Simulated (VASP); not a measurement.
The system is KMgF3.

```
K Mg F
1.0
     4.05419    0.00000    0.00000
     0.00000    4.05419    0.00000
     0.00000    0.00000    4.05419
K Mg F
1 1 3
Direct
  0.50000 0.50000 0.50000
  0.00000 0.00000 0.00000
  0.50000 0.00000 0.00000
  0.00000 0.50000 0.00000
  0.00000 0.00000 0.50000
```

| Property | Result |
| --- | --- |
| Program | VASP 6.6.1 |
| Task | relaxation of cell and atoms |
| Functional | PBEsol |
| Potentials or basis | VASP PAW PBE potentials, release 64 (K_sv, Mg, F) |
| Cutoff | 600 eV |
| k mesh | 6 × 6 × 6 |
| Occupations | fermi-dirac, width 0.02 eV |
| Spin | no spin polarisation |

At the start: pressure -3.5 GPa; volume 13.33 Å³/atom.

Q: How do energy, volume and symmetry change on relaxing?

A: Over 3 steps the energy falls by 8.1 meV/atom and the volume is 12.63 Å³/atom (-5.2 %); space group Pm-3m (No. 221, to 0.1 Å) before and after.

Step by step:
```tsv
step	energy change (eV)	largest force (eV/Å)	pressure (GPa)	volume (Å³)
1	0.0000	0.0000	-3.53	66.64
2	-0.0387	0.0000	-0.80	63.85
3	-0.0404	0.0000	-0.02	63.16
```

Final structure:
```
CELL_PARAMETERS angstrom
3.98238 0.00000 0.00000
0.00000 3.98238 0.00000
0.00000 0.00000 3.98238
ATOMIC_POSITIONS crystal
K 0.50000 0.50000 0.50000
Mg 0.00000 0.00000 0.00000
F 0.50000 0.00000 0.00000
F 0.00000 0.50000 0.00000
F 0.00000 0.00000 0.50000
```

Caveat: the PAW data sets were made with another functional, which shifts forces and pressure a little.

The PBEsol cell relaxation behind this (5 atoms in its input) took 49 s (wall time) on one MPI rank of Intel Xeon Platinum 8259CL (Skylake/Cascade Lake). The command was `mpirun -np 1 vasp_std > vasp.out`. The host was shared, so the time is rough.
